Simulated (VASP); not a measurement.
# Hg (Pm-3m) in VASP: a series of runs

Runs on Hg. Level: PBE. Tasks: single point.

All numbers are computed with VASP 6.6.1; they aren't measurements. Logs are shortened: lines on timing, memory, paths and dates and some standing lists are left out, and cuts for length are marked.

## Step 1: The cell of the first run

It takes space group Pm-3m (No. 221, cubic). The conventional cell has a = 3.031 Å, b = 3.031 Å, c = 3.031 Å, α = 90.00°, β = 90.00°, γ = 90.00°. Hg (site symmetry m-3m) has 6 Hg at 3.03 Å within 4.0 Å.

## Step 2: Single point, PBE (27.85 Å³/atom)

File INCAR:

```
PREC = Accurate
ENCUT = 520
EDIFF = 1E-6
ISMEAR = -1
SIGMA = 0.05
LREAL = F
LASPH = T
NELM = 80
ALGO = Normal
ISIF = 2
LWAVE = F
LCHARG = F
GGA = PE
NBANDS = 12
```

File KPOINTS:

```
Automatic mesh
0
Gamma
  12 12 12
```

File POSCAR:

```
Hg
1.0
    3.0309897186      0.0000000000      0.0000000000
    0.0000000000      3.0309897186      0.0000000000
    0.0000000000      0.0000000000      3.0309897186
Hg
1
Direct
    0.0000000000      0.0000000000      0.0000000000
```

Potentials or basis: VASP PAW PBE potentials, release 64 (Hg).

On the command line:

```sh
$ cat potpaw_PBE.64/Hg/POTCAR > POTCAR
$ mpirun -np 1 vasp_std > vasp.out
```

OUTCAR:

```text
PREC = Accurate
   ENCUT = 520
   EDIFF = 1E-6
   ISMEAR = -1
   LREAL = F
   LASPH = T
   NELM = 80
   ISIF = 2
   GGA = PE

 ion  position               nearest neighbor table
   1  0.000  0.000  0.000-

  LATTYP: Found a simple cubic cell.
 ALAT       =     3.0309897186

  Lattice vectors:

 A1 = (   3.0309897186,   0.0000000000,   0.0000000000)
 A2 = (   0.0000000000,   3.0309897186,   0.0000000000)
 A3 = (   0.0000000000,   0.0000000000,   3.0309897186)

Analysis of symmetry for initial positions (statically):
=====================================================================
 Subroutine PRICEL returns:
 Original cell was already a primitive cell.

 Routine SETGRP: Setting up the symmetry group for a
 simple cubic supercell.

 Subroutine GETGRP returns: Found 48 space group operations
 (whereof 48 operations were pure point group operations)
 out of a pool of 48 trial point group operations.

The static configuration has the point symmetry O_h .

Analysis of symmetry for dynamics (positions and initial velocities):
=====================================================================
 Subroutine PRICEL returns:
 Original cell was already a primitive cell.

 Routine SETGRP: Setting up the symmetry group for a
 simple cubic supercell.

 Subroutine GETGRP returns: Found 48 space group operations
 (whereof 48 operations were pure point group operations)
 out of a pool of 48 trial point group operations.

The dynamic configuration has the point symmetry O_h .

 Subroutine INISYM returns: Found 48 space group operations
 (whereof 48 operations are pure point group operations),
 and found     1 'primitive' translations

----------------------------------------------------------------------------------------

                                     Primitive cell

  volume of cell :      27.8454

  direct lattice vectors                    reciprocal lattice vectors
     3.030989719  0.000000000  0.000000000     0.329925237  0.000000000  0.000000000
     0.000000000  3.030989719  0.000000000     0.000000000  0.329925237  0.000000000
     0.000000000  0.000000000  3.030989719     0.000000000  0.000000000  0.329925237

  length of vectors
     3.030989719  3.030989719  3.030989719     0.329925237  0.329925237  0.329925237

  position of ions in fractional coordinates (direct lattice)
     0.000000000  0.000000000  0.000000000

  ion indices of the primitive-cell ions
   primitive index   ion index
                 1           1

----------------------------------------------------------------------------------------

 KPOINTS: Automatic mesh

Automatic generation of k-mesh.
 Grid dimensions read from file:
 generate k-points for:   12   12   12

 Generating k-lattice:

  Cartesian coordinates                     Fractional coordinates (reciprocal lattice)
     0.027493770  0.000000000  0.000000000     0.083333333  0.000000000  0.000000000
     0.000000000  0.027493770  0.000000000     0.000000000  0.083333333  0.000000000
     0.000000000  0.000000000  0.027493770     0.000000000  0.000000000  0.083333333

  Length of vectors
     0.027493770  0.027493770  0.027493770

  Shift w.r.t. Gamma in fractional coordinates (k-lattice)
     0.000000000  0.000000000  0.000000000

 Subroutine IBZKPT returns following result:
 ===========================================

 Found     84 irreducible k-points:

 Following reciprocal coordinates:
            Coordinates               Weight
  0.000000  0.000000  0.000000      1.000000
  0.083333  0.000000  0.000000      6.000000
  0.166667  0.000000  0.000000      6.000000
  0.250000  0.000000  0.000000      6.000000
  0.333333  0.000000  0.000000      6.000000
  0.416667  0.000000  0.000000      6.000000
[... 16 lines left out ...]
  0.333333  0.333333  0.000000     12.000000
  0.416667  0.333333  0.000000     24.000000
 [... further k-points ...]
   k-points           NKPTS =     84   k-points in BZ     NKDIM =     84   number of bands    NBANDS=     12
   number of dos      NEDOS =    301   number of ions     NIONS =      1
   total plane-waves  NPLWV =  13824
   dimension x,y,z NGX =    24 NGY =   24 NGZ =   24
   dimension x,y,z NGXF=    48 NGYF=   48 NGZF=   48
   ions per type =               1
   NGX,Y,Z   is equivalent  to a cutoff of  13.16, 13.16, 13.16 a.u.
   NGXF,Y,Z  is equivalent  to a cutoff of  26.33, 26.33, 26.33 a.u.
 SYSTEM =  unknown system
   PREC   = accura    normal or accurate (medium, high low for compatibility)
   ISTART =      0    job   : 0-new  1-cont  2-samecut
   ICHARG =      2    charge: 1-file 2-atom 10-const
   ISPIN  =      1    spin polarized calculation?
   LNONCOLLINEAR =      F non collinear calculations
   LSORBIT =      F    spin-orbit coupling
   LASPH  =      T    aspherical Exc in radial PAW
   ENCUT  =  520.0 eV  38.22 Ry    6.18 a.u.   5.64  5.64  5.64*2*pi/ulx,y,z
   NELM   =     80;   NELMIN=  2; NELMDL= -5     # of ELM steps
   EDIFF  = 0.1E-05   stopping-criterion for ELM
   LREAL  =      F    real-space projection
   EDIFFG = 0.1E-04   stopping-criterion for IOM
   NSW    =      0    number of steps for IOM
   IBRION =     -1    ionic relax: 0-MD 1-quasi-New 2-CG
   NFREE  =      0    steps in history (QN), initial steepest desc. (CG)
   ISIF   =      2    stress and relaxation
   ISYM   =      2    0-nonsym 1-usesym 2-fastsym
   POTIM  = 0.5000    time-step for ionic-motion
   TEBEG  =    0.0;   TEEND  =   0.0 temperature during run
   PSTRESS=    0.0 pullay stress
   NELECT =      12.0000    total number of electrons
   NUPDOWN=      -1.0000    fix difference up-down
   EMIN   =  10.00;   EMAX   =-10.00  energy-range for DOS
   EFERMI =   0.00;   METHOD = LEGACY
   ISMEAR =    -1;   SIGMA  =   0.05  broadening in eV -4-tet -1-fermi 0-gaus
   EFERMI_NEDOS =   21; number of points for ismear=-14 and -15
   IALGO  =     38    algorithm
   IMIX   =      4    mixing-type and parameters
     AMIX     =   0.40;   BMIX     =  1.00
     AMIX_MAG =   1.60;   BMIX_MAG =  1.00
  volume/ion in A,a.u.               =      27.85       187.91
  Fermi-wavevector in a.u.,A,eV,Ry     =   1.236566  2.336772 20.804621  1.529097
  Thomas-Fermi vector in A             =   2.371170
   LORBIT       =      0    0 simple, 1 ext, 2 COOP (PROOUT), +10 PAW based schemes
   GGA     = PE    functional components
   LHFCALC =     F    Hartree Fock is set to
   AEXX    =    0.0000 exact exchange contribution
   IVDW    =     0    specifies the selected vdW correction
   LEPSILON=     F    determine dielectric tensor
   LRPA    =     F    only Hartree local field effects (RPA)
 non-spin polarized calculation
  energy-cutoff  :      520.00
  volume of cell :       27.85
 maximum number of plane-waves:       768
 NGX is ok and might be reduce to    24
   NGX = 11   NGY = 11   NGZ = 11

 number of electron      12.0000006 magnetization

 Free energy of the ion-electron system (eV)
  ---------------------------------------------------
  ext. energy  EPLUGINS =         0.00000000
  ---------------------------------------------------
  free energy    TOTEN  =        -0.15272111 eV

  energy without entropy =       -0.14969269  energy(sigma->0) =       -0.15120690

 E-fermi :   1.6967     XC(G=0):  -9.8740

 val. band max:        1.6721592334   @ k =   0.5000   0.3333   0.3333
 cond. band min:       1.7811784562   @ k =   0.4167   0.0833   0.0833
 fundamental gap:      0.1090192228
 Fermi energy:         1.6966791383

 k-point     1 :       0.0000    0.0000    0.0000
  band No.  band energies     occupation
      1      -6.4413      2.00000
      2      -6.1808      2.00000
      3      -6.1808      2.00000
      4      -4.2139      2.00000
      5      -4.2139      2.00000
      6      -4.2139      2.00000
      7      11.5704      0.00000
      8      11.5704      0.00000
      9      11.5704      0.00000
     10      14.9167      0.00000
     11      16.7440      0.00000
     12      16.7440      0.00000

 k-point     2 :       0.0833    0.0000    0.0000
  band No.  band energies     occupation
      1      -6.3332      2.00000
      2      -6.1699      2.00000
      3      -6.0864      2.00000
      4      -4.2581      2.00000
      5      -4.2581      2.00000
      6      -4.2102      2.00000
      7      10.2333      0.00000
      8      11.7469      0.00000
      9      11.7469      0.00000
     10      15.4290      0.00000
     11      16.7014      0.00000
     12      17.7743      0.00000

 k-point     3 :       0.1667    0.0000    0.0000
  band No.  band energies     occupation
      1      -6.1850      2.00000
      2      -6.1398      2.00000
      3      -5.6388      2.00000
      4      -4.3764      2.00000
      5      -4.3764      2.00000
      6      -4.2001      2.00000
      7       7.9783      0.00000
      8      12.2543      0.00000
      9      12.2543      0.00000
     10      15.7550      0.00000
     11      16.5784      0.00000
     12      20.3088      0.00000
[... 286 lines left out ...]
 k-point    23 :       0.3333    0.3333    0.0000
  band No.  band energies     occupation
      1      -5.8498      2.00000
      2      -5.5057      2.00000
      3      -4.6288      2.00000
      4      -4.6046      2.00000
      5      -4.5240      2.00000
      6      -1.9564      2.00000
      7       4.9789      0.00000
      8       6.0264      0.00000
      9      12.4659      0.00000
     10      16.5802      0.00000
     11      17.5057      0.00000
     12      20.3672      0.00000

 k-point    24 :       0.4167    0.3333    0.0000
  band No.  band energies     occupation
      1      -5.8076      2.00000
      2      -5.6532      2.00000
      3      -4.7190      2.00000
      4      -4.6000      2.00000
      5      -4.2801      2.00000
      6      -0.7884      2.00000
      7       3.3768      0.00000
      8       6.4528      0.00000
      9      11.0880      0.00000
     10      17.6544      0.00000
     11      17.8928      0.00000
     12      19.8693      0.00000

 [... further k-points ...]

------------------------ aborting loop because EDIFF is reached ----------------------------------------

  FORCE on cell =-STRESS in cart. coord.  units (eV):
  Direction    XX          YY          ZZ          XY          YZ          ZX
  --------------------------------------------------------------------------------------
  -------------------------------------------------------------------------------------
  Total        0.2691061      0.2691061      0.2691061      0.0000000     -0.0000000      0.0000000
  in kB       15.4839110     15.4839110     15.4839110      0.0000000     -0.0000000      0.0000000
  external PRESSURE =      15.4839110 kB  Pullay stress =       0.0000000 kB

 VOLUME and BASIS-vectors are now :
 -----------------------------------------------------------------------------
  energy-cutoff  :      520.00
  volume of cell :       27.85
      direct lattice vectors                 reciprocal lattice vectors
     3.030989719  0.000000000  0.000000000     0.329925237  0.000000000  0.000000000
     0.000000000  3.030989719  0.000000000     0.000000000  0.329925237  0.000000000
     0.000000000  0.000000000  3.030989719     0.000000000  0.000000000  0.329925237

 POSITION                                       TOTAL-FORCE (eV/Angst)
 -----------------------------------------------------------------------------------
      0.00000      0.00000      0.00000         0.000000      0.000000      0.000000
 -----------------------------------------------------------------------------------
    total drift:                                0.000000     -0.000000      0.000000

  FREE ENERGIE OF THE ION-ELECTRON SYSTEM (eV)
  ---------------------------------------------------
  free  energy   TOTEN  =        -0.1527211075 eV

  energy  without entropy=       -0.1496926860  energy(sigma->0) =       -0.15120690
```

It took 5.7 s on 1 thread of Intel Xeon 6975P-C (Granite Rapids), shared host; peak memory 0.15 GiB.

Results:

```
Free energy            : -0.1527 eV
Pressure               : 1.5 GPa
Band gap on the k mesh : zero (bands 6 and 7 overlap by 5.93 eV)
```

Caveat: spin-orbit coupling is left out, which moves the levels of the heavy elements.

(Continued in part 2 of 2.)
